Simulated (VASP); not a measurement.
Input of a VASP 6.6.1 run:

File INCAR:

```
SYSTEM = V
PREC     = Accurate       ! precision mode
ENCUT    = 520            ! plane-wave cutoff, eV
EDIFF    = 1E-8           ! SCF threshold, eV
ISMEAR   = -1             ! smearing method
SIGMA    = 0.08           ! smearing width, eV
LREAL    = .False.        ! projectors in reciprocal space
LASPH    = .True.         ! aspherical terms in the spheres
NELM     = 150            ! most SCF steps
ALGO     = Normal         ! electronic algorithm
ISIF     = 2              ! what is computed and relaxed
LWAVE    = .False.        ! write WAVECAR
LCHARG   = .False.        ! write CHGCAR
ISPIN    = 2              ! spin polarisation
MAGMOM   = 1.5 1.5        ! initial moments
LORBIT   = 11             ! projections on sites
LMAXMIX  = 4              ! l up to which the mixer works
GGA      = PE             ! functional
LEFG     = .True.       
NBANDS   = 24             ! bands
```

Contents of KPOINTS:

```
regular mesh
0
Gamma
  10 10 10
  0 0 0
```

File POSCAR:

```
V
1.0
    0.0000000000      2.7334772435      2.7334772435
    2.7334772435      0.0000000000      2.7334772435
    2.7334772435      2.7334772435      0.0000000000
V
2
Direct
    0.0000000000      0.0000000000      0.0000000000
    0.2500000000      0.2500000000      0.2500000000
```

Potentials or basis: VASP PAW PBE potentials, release 64 (V_sv).

Command:

```console
$ cat potpaw_PBE.64/V_sv/POTCAR > POTCAR
$ mpirun -np 1 vasp_std > vasp.out
```

Task: Predict the pressure.

Result: 0.3 GPa.

Task: What does it give for the net moment?

Result: 3.75 μB per cell.

Task: Estimate the site moments.

Result: V +1.70 μB.

The VASP run behind this (2 atoms in its input) took 2.7 min (wall time) on one MPI rank of AMD EPYC (Zen 3). The host was shared with other jobs.
